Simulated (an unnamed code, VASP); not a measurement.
# One calculation of PbSe, two programs

```
Pb Se
1.0
     4.44413    0.00000    0.00000
    -0.01038    4.44412    0.00000
    -2.21687   -2.22206   12.08028
Pb Se
2 2
Direct
  0.80684 0.80730 0.61844
  0.18545 0.19981 0.38238
  0.28733 0.32315 0.62319
  0.68427 0.69990 0.37796
```

Alike in both runs: task single point; functional PBE; k mesh 6 × 6 × 3; occupations fermi-dirac, width 0.05 eV; no spin polarisation.

```csv
,VASP,unnamed code
version,VASP 6.6.1,unnamed code
potentials or method,"VASP PAW PBE potentials, release 64 (Pb_d, Se)",unnamed-code PAW
plane-wave cutoff (eV),520,420
valence electrons in the cell,40,60
```

|  | VASP | unnamed code | unnamed code less VASP |
| --- | --- | --- | --- |
| gap on the k mesh at the Fermi level (eV) | 1.56 | 1.56 | -0.001 |
| least direct gap on the mesh (eV) | 1.56 | 1.56 | -0.001 |
| rms of the force components (eV/Å) | 0.171 | 0.174 | +0.0032 |

Atom by atom the forces differ by 0.003 eV/Å (rms over components). VASP's potentials hold 40 valence electrons a cell and the unnamed code's 60, so a difference there can come from the potentials and not from the codes.

Spin-orbit coupling is off throughout. Noted on the unnamed code's run: odd divisions of the mesh miss points on the zone boundary, where band edges often lie, so the gap on the mesh can be too wide.

Cost of the runs:

|  | VASP | unnamed code |
| --- | --- | --- |
| wall time | not given | 19 s |
| run on | 1 core | 2 threads |
| processor | Intel Xeon 8259CL | Arm Neoverse V1 |
| launch command | `mpirun -np 1 vasp_std > vasp.out` | `dft run input.yaml --threads 2 --pin off --max-ram 5120MiB --backend cpu --events-out ev --progress --plain --runs-dir out` |

Each run was timed once on a host shared with other jobs, which can slow it. A run may also have computed things that aren't shown. The unnamed code was a development build.
